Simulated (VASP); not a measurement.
# Be2Se (Cmmm) in VASP: relaxation of cell and atoms with PBE

Aim: the relaxation of cell and atoms of Be2Se with PBE.

Everything below comes from runs of VASP 6.6.1. Logs are shortened: lines on timing, memory, paths and dates and some standing lists are left out, and cuts for length are marked.

**1. The cell of the first run**

It takes space group Cmmm (No. 65, orthorhombic). Conventional cell: a = 5.091 Å, b = 5.791 Å, c = 2.925 Å, α = 90.00°, β = 90.00°, γ = 90.00°. Within 3.2 Å of Be (site symmetry 2/m) lie 4 Se at 2.42 Å and 6 Be at 2.55 to 2.93 Å. Within 3.2 Å of Se (site symmetry mmm) lie 8 Be at 2.42 Å and 2 Se at 2.93 Å.

The cell was generated, and may not be a known phase.

**2. Relaxation of cell and atoms, PBE**

The input, INCAR:

```
SYSTEM = Be2Se
PREC = Accurate ; ENCUT = 600
EDIFF = 1E-7 ; ISMEAR = 0
SIGMA = 0.2 ; LREAL = .FALSE.
LASPH = .TRUE. ; NELM = 120
ALGO = Normal ; ISIF = 3
LWAVE = .FALSE. ; LCHARG = .FALSE.
GGA = PE ; IBRION = 2
NSW = 36 ; EDIFFG = -0.08
GGA_COMPAT = .FALSE. ; NELMIN = 4
```

The input, KPOINTS:

```
Automatic mesh
0
G
  5 5 7
  0 0 0
```

The input, POSCAR:

```
Be2Se
1.0
    2.5456541800     -2.8953328400      0.0000000000
    2.5456541800      2.8953328400      0.0000000000
    0.0000000000      0.0000000000      2.9254867000
Be Se
2 1
Direct
    0.5000000000      0.0000000000      0.0000000000
    0.0000000000      0.5000000000      0.0000000000
    0.5000000000      0.5000000000      0.5000000000
```

Potentials or basis: VASP PAW PBE potentials, release 64 (Be, Se).

Launch:

```bash
> cat potpaw_PBE.64/Be/POTCAR potpaw_PBE.64/Se/POTCAR > POTCAR
> mpirun -np 1 vasp_std > vasp.out
```

OUTCAR:

```text
SYSTEM = Be2Se
   PREC = Accurate
   ENCUT = 600
   EDIFF = 1E-7
   ISMEAR = 0
   LREAL = .FALSE.
   LASPH = .TRUE.
   NELM = 120
   ISIF = 3
   GGA = PE
   IBRION = 2
   NSW = 36
   EDIFFG = -0.08
   NELMIN = 4

 ion  position               nearest neighbor table
   1  0.500  0.000  0.000-   3 2.42   3 2.42   3 2.42   3 2.42
   2  0.000  0.500  0.000-   3 2.42   3 2.42   3 2.42   3 2.42
   3  0.500  0.500  0.500-   1 2.42   2 2.42   1 2.42   2 2.42   1 2.42   1 2.42   2 2.42   2 2.42

  LATTYP: Found a base centered orthorhombic cell.
 ALAT       =     5.0913083600
 B/A-ratio  =     1.1373629862
 C/A-ratio  =     0.5746041082

  Lattice vectors:

 A1 = (   2.5456541800,  -2.8953328400,   0.0000000000)
 A2 = (   2.5456541800,   2.8953328400,   0.0000000000)
 A3 = (   0.0000000000,   0.0000000000,   2.9254867000)

Analysis of symmetry for initial positions (statically):
=====================================================================
 Subroutine PRICEL returns:
 Original cell was already a primitive cell.

 Routine SETGRP: Setting up the symmetry group for a
 base centered orthorhombic supercell.

 Subroutine GETGRP returns: Found  8 space group operations
 (whereof  8 operations were pure point group operations)
 out of a pool of  8 trial point group operations.

The static configuration has the point symmetry D_2h.

Analysis of symmetry for dynamics (positions and initial velocities):
=====================================================================
 Subroutine PRICEL returns:
 Original cell was already a primitive cell.

 Routine SETGRP: Setting up the symmetry group for a
 base centered orthorhombic supercell.

 Subroutine GETGRP returns: Found  8 space group operations
 (whereof  8 operations were pure point group operations)
 out of a pool of  8 trial point group operations.

The dynamic configuration has the point symmetry D_2h.

 Subroutine INISYM returns: Found  8 space group operations
 (whereof  8 operations are pure point group operations),
 and found     1 'primitive' translations

----------------------------------------------------------------------------------------

                                     Primitive cell

  volume of cell :      43.1247

  direct lattice vectors                    reciprocal lattice vectors
     2.545654180 -2.895332840  0.000000000     0.196413167 -0.172691717  0.000000000
     2.545654180  2.895332840  0.000000000     0.196413167  0.172691717  0.000000000
     0.000000000  0.000000000  2.925486700     0.000000000  0.000000000  0.341823465

  length of vectors
     3.855296027  3.855296027  2.925486700     0.261535010  0.261535010  0.341823465

  position of ions in fractional coordinates (direct lattice)
     0.500000000  0.000000000  0.000000000
     0.000000000  0.500000000  0.000000000
     0.500000000  0.500000000  0.500000000

  ion indices of the primitive-cell ions
   primitive index   ion index
                 1           1
                 2           2
                 3           3

----------------------------------------------------------------------------------------

 KPOINTS: Automatic mesh

Automatic generation of k-mesh.
 Grid dimensions read from file:
 generate k-points for:    5    5    7

 Generating k-lattice:

  Cartesian coordinates                     Fractional coordinates (reciprocal lattice)
     0.039282633 -0.034538343  0.000000000     0.200000000 -0.000000000  0.000000000
     0.039282633  0.034538343  0.000000000    -0.000000000  0.200000000  0.000000000
     0.000000000  0.000000000  0.048831924     0.000000000  0.000000000  0.142857143

  Length of vectors
     0.052307002  0.052307002  0.048831924

  Shift w.r.t. Gamma in fractional coordinates (k-lattice)
     0.000000000  0.000000000  0.000000000

 Subroutine IBZKPT returns following result:
 ===========================================

 Found     36 irreducible k-points:

 Following reciprocal coordinates:
            Coordinates               Weight
  0.000000  0.000000  0.000000      1.000000
  0.200000  0.000000  0.000000      4.000000
  0.400000  0.000000  0.000000      4.000000
  0.200000  0.200000  0.000000      2.000000
  0.400000  0.200000  0.000000      4.000000
 -0.400000  0.200000  0.000000      4.000000
[... 16 lines left out ...]
  0.400000  0.200000  0.285714      8.000000
 -0.400000  0.200000  0.285714      8.000000
 [... further k-points ...]
   k-points           NKPTS =     36   k-points in BZ     NKDIM =     36   number of bands    NBANDS=      9
   number of dos      NEDOS =    301   number of ions     NIONS =      3
   total plane-waves  NPLWV =  24576
   dimension x,y,z NGX =    32 NGY =   32 NGZ =   24
   dimension x,y,z NGXF=    64 NGYF=   64 NGZF=   48
   ions per type =               2   1
   NGX,Y,Z   is equivalent  to a cutoff of  13.80, 13.80, 13.64 a.u.
   NGXF,Y,Z  is equivalent  to a cutoff of  27.60, 27.60, 27.28 a.u.
 SYSTEM =  Be2Se
   PREC   = accura    normal or accurate (medium, high low for compatibility)
   ISTART =      0    job   : 0-new  1-cont  2-samecut
   ICHARG =      2    charge: 1-file 2-atom 10-const
   ISPIN  =      1    spin polarized calculation?
   LNONCOLLINEAR =      F non collinear calculations
   LSORBIT =      F    spin-orbit coupling
   LASPH  =      T    aspherical Exc in radial PAW
   ENCUT  =  600.0 eV  44.10 Ry    6.64 a.u.   7.70  7.70  5.84*2*pi/ulx,y,z
   NELM   =    120;   NELMIN=  4; NELMDL= -5     # of ELM steps
   EDIFF  = 0.1E-06   stopping-criterion for ELM
   LREAL  =      F    real-space projection
   EDIFFG = -.8E-01   stopping-criterion for IOM
   NSW    =     36    number of steps for IOM
   IBRION =      2    ionic relax: 0-MD 1-quasi-New 2-CG
   NFREE  =      1    steps in history (QN), initial steepest desc. (CG)
   ISIF   =      3    stress and relaxation
   ISYM   =      2    0-nonsym 1-usesym 2-fastsym
   POTIM  = 0.5000    time-step for ionic-motion
   TEBEG  =    0.0;   TEEND  =   0.0 temperature during run
   PSTRESS=    0.0 pullay stress
   NELECT =      10.0000    total number of electrons
   NUPDOWN=      -1.0000    fix difference up-down
   EMIN   =  10.00;   EMAX   =-10.00  energy-range for DOS
   EFERMI =   0.00;   METHOD = LEGACY
   ISMEAR =     0;   SIGMA  =   0.20  broadening in eV -4-tet -1-fermi 0-gaus
   EFERMI_NEDOS =   21; number of points for ismear=-14 and -15
   IALGO  =     38    algorithm
   IMIX   =      4    mixing-type and parameters
     AMIX     =   0.40;   BMIX     =  1.00
     AMIX_MAG =   1.60;   BMIX_MAG =  1.00
  volume/ion in A,a.u.               =      14.37        97.01
  Fermi-wavevector in a.u.,A,eV,Ry     =   1.005772  1.900633 13.763342  1.011577
  Thomas-Fermi vector in A             =   2.138472
   LORBIT       =      0    0 simple, 1 ext, 2 COOP (PROOUT), +10 PAW based schemes
   GGA     = PE    functional components
   LHFCALC =     F    Hartree Fock is set to
   AEXX    =    0.0000 exact exchange contribution
   IVDW    =     0    specifies the selected vdW correction
   LEPSILON=     F    determine dielectric tensor
   LRPA    =     F    only Hartree local field effects (RPA)
 conjugate gradient relaxation of ions
 non-spin polarized calculation
 Gauss-broadening in eV      SIGMA  =   0.20
  energy-cutoff  :      600.00
  volume of cell :       43.12
 maximum number of plane-waves:      1458
   NGX = 15   NGY = 15   NGZ = 11

--------------------------------------- Ionic step        1  -------------------------------------------

 number of electron      10.0000000 magnetization

 Free energy of the ion-electron system (eV)
  ---------------------------------------------------
  ext. energy  EPLUGINS =         0.00000000
  ---------------------------------------------------
  free energy    TOTEN  =        -8.97587524 eV

  energy without entropy =       -8.95575970  energy(sigma->0) =       -8.96581747

------------------------ aborting loop because EDIFF is reached ----------------------------------------

  FORCE on cell =-STRESS in cart. coord.  units (eV):
  Direction    XX          YY          ZZ          XY          YZ          ZX
  --------------------------------------------------------------------------------------
  -------------------------------------------------------------------------------------
  Total       -3.6749836     -2.8887943      8.2475021      0.0000000      0.0000000      0.0000000
  in kB     -136.5337316   -107.3250700    306.4128617      0.0000000      0.0000000      0.0000000
  external PRESSURE =      20.8513534 kB  Pullay stress =       0.0000000 kB
[... 133 lines left out ...]
  energy  without entropy=      -10.0120073341  energy(sigma->0) =      -10.02575176

--------------------------------------- Ionic step        5  -------------------------------------------

 number of electron      10.0000000 magnetization

 E-fermi :   5.7605     XC(G=0):  -9.9961

 val. band max:        5.7265829035   @ k =   0.2000   0.2000   0.2857
 cond. band min:       5.7854604705   @ k =   0.2000   0.0000   0.2857
 fundamental gap:      0.0588775669
 Fermi energy:         5.7605101021

 k-point     1 :       0.0000    0.0000    0.0000
  band No.  band energies     occupation
      1     -10.0124      2.00000
      2       1.1553      2.00000
      3       1.9811      2.00000
      4       2.3338      2.00000
      5       3.5028      2.00000
      6       8.6244      0.00000
      7       8.9128      0.00000
      8       9.8620      0.00000
      9      12.2803      0.00000
[... 265 lines left out ...]
 k-point    24 :      -0.4000    0.2000    0.2857
  band No.  band energies     occupation
      1      -8.5864      2.00000
      2      -1.0604      2.00000
      3      -0.7636      2.00000
      4       1.9875      2.00000
      5       3.8719      2.00000
      6       7.3947      0.00000
      7       8.3051      0.00000
      8      10.2103      0.00000
      9      12.6439      0.00000

 [... further k-points ...]

------------------------ aborting loop because EDIFF is reached ----------------------------------------

  FORCE on cell =-STRESS in cart. coord.  units (eV):
  Direction    XX          YY          ZZ          XY          YZ          ZX
  --------------------------------------------------------------------------------------
  -------------------------------------------------------------------------------------
  Total        0.2051400     -0.2508832     -0.3566092      0.0000000      0.0000000      0.0000000
  in kB        7.9991773     -9.7828758    -13.9055304      0.0000000      0.0000000      0.0000000
  external PRESSURE =      -5.2297430 kB  Pullay stress =       0.0000000 kB
[... 59 lines left out ...]
  energy  without entropy=      -10.0552567471  energy(sigma->0) =      -10.06908723

--------------------------------------- Ionic step        7  -------------------------------------------

 number of electron      10.0000000 magnetization

 Free energy of the ion-electron system (eV)
  ---------------------------------------------------
  ext. energy  EPLUGINS =         0.00000000
  ---------------------------------------------------
  free energy    TOTEN  =       -10.08565701 eV

  energy without entropy =      -10.05860518  energy(sigma->0) =      -10.07213109

 E-fermi :   5.8735     XC(G=0): -10.0253

 val. band max:        5.8696870130   @ k =   0.2000   0.0000   0.2857
 cond. band min:       5.9488691358   @ k =   0.2000   0.0000   0.1429
 fundamental gap:      0.0791821228
 Fermi energy:         5.8734947710

 k-point     1 :       0.0000    0.0000    0.0000
  band No.  band energies     occupation
      1     -10.0035      2.00000
      2       1.2471      2.00000
      3       1.9967      2.00000
      4       2.3291      2.00000
      5       3.6532      2.00000
      6       8.6364      0.00000
      7       8.9577      0.00000
      8      10.0714      0.00000
      9      12.3791      0.00000
[... 265 lines left out ...]
 k-point    24 :      -0.4000    0.2000    0.2857
  band No.  band energies     occupation
      1      -8.5559      2.00000
      2      -1.0151      2.00000
      3      -0.7500      2.00000
      4       2.0074      2.00000
      5       3.9511      2.00000
      6       7.4982      0.00000
      7       8.3559      0.00000
      8      10.3941      0.00000
      9      12.7636      0.00000

 [... further k-points ...]

------------------------ aborting loop because EDIFF is reached ----------------------------------------

  FORCE on cell =-STRESS in cart. coord.  units (eV):
  Direction    XX          YY          ZZ          XY          YZ          ZX
  --------------------------------------------------------------------------------------
  -------------------------------------------------------------------------------------
  Total        0.1506979     -0.1036277     -0.0698200      0.0000000      0.0000000      0.0000000
  in kB        5.9231652     -4.0730765     -2.7442685      0.0000000      0.0000000      0.0000000
  external PRESSURE =      -0.2980599 kB  Pullay stress =       0.0000000 kB
[... 18 lines left out ...]
  FREE ENERGIE OF THE ION-ELECTRON SYSTEM (eV)
  ---------------------------------------------------
  free  energy   TOTEN  =       -10.0856570102 eV

  energy  without entropy=      -10.0586051769  energy(sigma->0) =      -10.07213109

 reached required accuracy - stopping structural energy minimisation
```

Wall time 58 s (1 thread of Intel Xeon 8481C, shared host); peak memory 0.18 GiB.

What came out:

| Item | Value |
| --- | --- |
| Free energy | -10.0857 eV |
| Relaxed volume | 13.59 Å³/atom |
| Relaxed cell | a = 3.434 Å, b = 3.434 Å, c = 3.491 Å, α = 90.00°, β = 90.00°, γ = 97.95° |
| Space group after relaxing (to 0.1 Å) | Cmmm (No. 65) |
| Energy gained by relaxing | 369.9 meV/atom |
| Ionic steps | 7 |
| Pressure after relaxing | 0.0 GPa |
| Band gap on the k mesh | zero (bands 5 and 6 overlap by 2.56 eV) |

The path:
| step | energy change (eV) | largest force (eV/Å) | pressure (GPa) | volume (Å³) |
| --- | --- | --- | --- | --- |
| 1 | 0.0000 | 0.0000 | 2.09 | 43.12 |
| 2 | -0.9231 | 0.0000 | -3.56 | 43.82 |
| 3 | -1.0633 | 0.0000 | -4.34 | 43.78 |
| 4 | -1.0636 | 0.0000 | -4.39 | 43.81 |
| 5 | -1.1068 | 0.0000 | -0.52 | 41.09 |
| 6 | -1.1070 | 0.0000 | -0.19 | 40.90 |
| 7 | -1.1098 | 0.0000 | -0.03 | 40.76 |

Final structure:
```
Be Se
1.0
     2.25379   -2.59057    0.00000
     2.25379    2.59057    0.00000
     0.00000    0.00000    3.49079
Be Se
2 1
Direct
  0.50000 0.00000 0.00000
  0.00000 0.50000 0.00000
  0.50000 0.50000 0.50000
```

Caveat: a cell axis changed by over 15 % at a fixed basis, so the end point is rough.

The gap in the log of VASP goes by the Fermi energy; the results here count the filled bands.